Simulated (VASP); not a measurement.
BN:

```xyz
4
Lattice="2.4913 0.0000 0.0000 -1.2457 2.1576 0.0000 0.0000 0.0000 4.0011" Properties=species:S:1:pos:R:3 pbc="T T T"
B     0.0000    0.0000    0.0000
B     0.0000    0.0000    2.0005
N     0.0000    1.4384    1.0003
N     1.2457    0.7192    3.0008
```

Base run:

- Program: VASP 6.6.1
- Functional: r2SCAN
- Potentials or basis: VASP PAW PBE potentials, release 64 (B, N)
- Cutoff: 660 eV
- k mesh: 9 × 9 × 4, shifted
- Occupations: gaussian, width 0.01 eV
- Spin: no spin polarisation

Its results: band gap on the k mesh 2.44 eV (least direct gap 5.76 eV); pressure 0.4 GPa.

The run is repeated on the same cell with these changes: k mesh from 9 × 9 × 4, shifted to 9 × 9 × 4, through Γ. What comes out?

Band gap on the k mesh 1.85 eV (least direct gap 5.88 eV); pressure 0.4 GPa.

Caveats: the PAW data sets were made with another functional, which shifts forces and pressure a little; a shifted mesh leaves out Γ, where band edges can lie (at least some runs).

A k mesh can miss the band edges.

Time and hardware: of two timed runs behind this (r2SCAN single point; inputs of 4 atoms), the shorter needed 56 s of wall time and the longer 90 s, on one MPI rank of AMD EPYC (Zen 4) or Intel Xeon 8481C. Launch command: `mpirun -np 1 vasp_std > vasp.out`. The hosts were shared with other jobs, which can slow a run.
